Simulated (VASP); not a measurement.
Input of a VASP 6.6.1 run:

File POSCAR:

```
NiO
1.0
    0.0000000000      2.0445720710      2.0445720710
    2.0445720710      0.0000000000      2.0445720710
    2.0445720710      2.0445720710      0.0000000000
Ni O
1 1
Direct
    0.0000000000      0.0000000000      0.0000000000
    0.5000000000      0.5000000000      0.5000000000
```

Contents of INCAR.step1:

```
SYSTEM = NiO
PREC = Accurate ; ENCUT = 520
ISMEAR = -1 ; SIGMA = 0.1
LREAL = .False. ; LASPH = .True.
NELM = 80 ; NBANDS = 15
GGA = PE ; ALGO = Normal
EDIFF = 1E-4 ; LWAVE = .True.
LCHARG = .False.
```

Contents of INCAR.step2:

```
SYSTEM = NiO
PREC = Accurate ; ENCUT = 520
EDIFF = 1E-7 ; ISMEAR = -1
SIGMA = 0.1 ; LREAL = .False.
LASPH = .True. ; NELM = 80
ALGO = Normal ; ISIF = 2
LWAVE = .False. ; LCHARG = .False.
METAGGA = R2SCAN ; LMIXTAU = .True.
NBANDS = 15 ; ISTART = 1
```

Contents of KPOINTS:

```
regular mesh
0
Gamma
  14 14 14
  0 0 0
```

Potentials or basis: VASP PAW PBE potentials, release 64 (Ni, O).

Run with:

```console
$ cat potpaw_PBE.64/Ni/POTCAR potpaw_PBE.64/O/POTCAR > POTCAR
$ cp INCAR.step1 INCAR
$ mpirun -np 1 vasp_std > vasp.out
$ cp INCAR.step2 INCAR
$ mpirun -np 1 vasp_std > vasp.out
```

Predict the band gap on the k mesh.

zero (band 8 reaches 10.22 eV, above the bottom of band 9 at 7.11 eV).

Predict the pressure.

4.4 GPa.

Caveat: the PAW data sets were made with another functional, which shifts forces and pressure a little; the run has no spin polarisation; semilocal functionals often make such compounds metallic where correlation or magnetic order opens a gap, which also shifts bond lengths. Spin polarisation is off, so any magnetic state and its effect on volume and gap are missing.

Timing: the r2SCAN single point behind this (2 atoms in its input) needed 39 s on one MPI rank of Intel Xeon 6975P-C (Granite Rapids). The host was shared, so the time is rough.
